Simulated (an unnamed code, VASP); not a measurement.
Ag: VASP beside the unnamed code

The input INCAR:

```
ALGO     = Normal         # electronic algorithm
EDIFF    = 1E-7           # SCF threshold, eV
ENCUT    = 520            # plane-wave cutoff, eV
GGA      = PE             # functional
ISIF     = 2              # what is computed and relaxed
ISMEAR   = 0              # smearing method
LASPH    = T              # aspherical terms in the spheres
LCHARG   = T              # write CHGCAR
LELF     = T              # ELF
LREAL    = F              # projectors in reciprocal space
LVHAR    = T            
LWAVE    = F              # write WAVECAR
NBANDS   = 12             # bands
NELM     = 80             # most SCF steps
PREC     = Accurate       # precision mode
SIGMA    = 0.15           # smearing width, eV
```

File KPOINTS:

```
k-points
0
Gamma
  20 20 20
```

POSCAR

```
Ag
1.0
    0.0000000000      1.9818070000      2.1043930000
    1.9818070000      0.0000000000      2.1043930000
    1.9818070000      1.9818070000      0.0000000000
Ag
1
Direct
    0.0000000000      0.0000000000      0.0000000000
```

Input for the unnamed code:

```yaml
crystal:
  lattice:
    - [0.0, 1.981807, 2.104393]
    - [1.981807, 0.0, 2.104393]
    - [1.981807, 1.981807, 0.0]
  atoms:
    - { symbol: Ag, position: [0.0, 0.0, 0.0] }
basis:
  ecutwfc: 420
kpoints:
  mp_grid: { grid: [20, 20, 20] }
hamiltonian:
  xc: pbe
scf:
  occupations: { method: gaussian, width: 0.15 }
output:
  forces: true
  stress: true
  eigenvalues: true
```

Change from the starting cell: strain -0.030 along x and y, +0.030 along z, atoms carried along.

Alike in both runs: task single point; functional PBE; k mesh 20 × 20 × 20; occupations gaussian, width 0.15 eV; no spin polarisation.

|  | VASP | unnamed code |
| --- | --- | --- |
| version | VASP 6.6.1 | unnamed code |
| potentials or method | VASP PAW PBE potentials, release 64 (Ag) | scalar-relativistic, plane waves, PAW |
| plane-wave cutoff (eV) | 520 | 420 |
| valence electrons in the cell | 11 | 19 |

```tsv
	VASP	unnamed code	unnamed code less VASP
gap on the k mesh at the Fermi level (eV)	none	none	-
pressure (GPa)	8.6	8.8	+0.22
traceless stress, the component that is largest in VASP (GPa)	-2.20	-2.21	-0.014
```

A gap of «none» marks a metal or a gap that the smearing closes. VASP's potentials hold 11 valence electrons a cell and the unnamed code's 19, so a difference there can come from the potentials and not from the codes.

Cost of the runs:

|  | VASP | unnamed code |
| --- | --- | --- |
| wall time | not given | 6.9 s |
| run on | 1 core | 1 thread |
| processor | Intel Xeon Platinum 8488C (Sapphire Rapids) | Intel Xeon Platinum 8259CL (Skylake/Cascade Lake) |
| launch command | `mpirun -np 1 vasp_std > vasp.out` | `dft run input.yaml --threads 1 --pin off --max-ram 2560MiB --backend cpu --events-out ev --progress --plain --runs-dir out` |

Each time is that of a single run on a host shared with other jobs, which can slow it. A run may also have computed things that aren't shown. The unnamed code was a development build. These times show the scale of the cost.
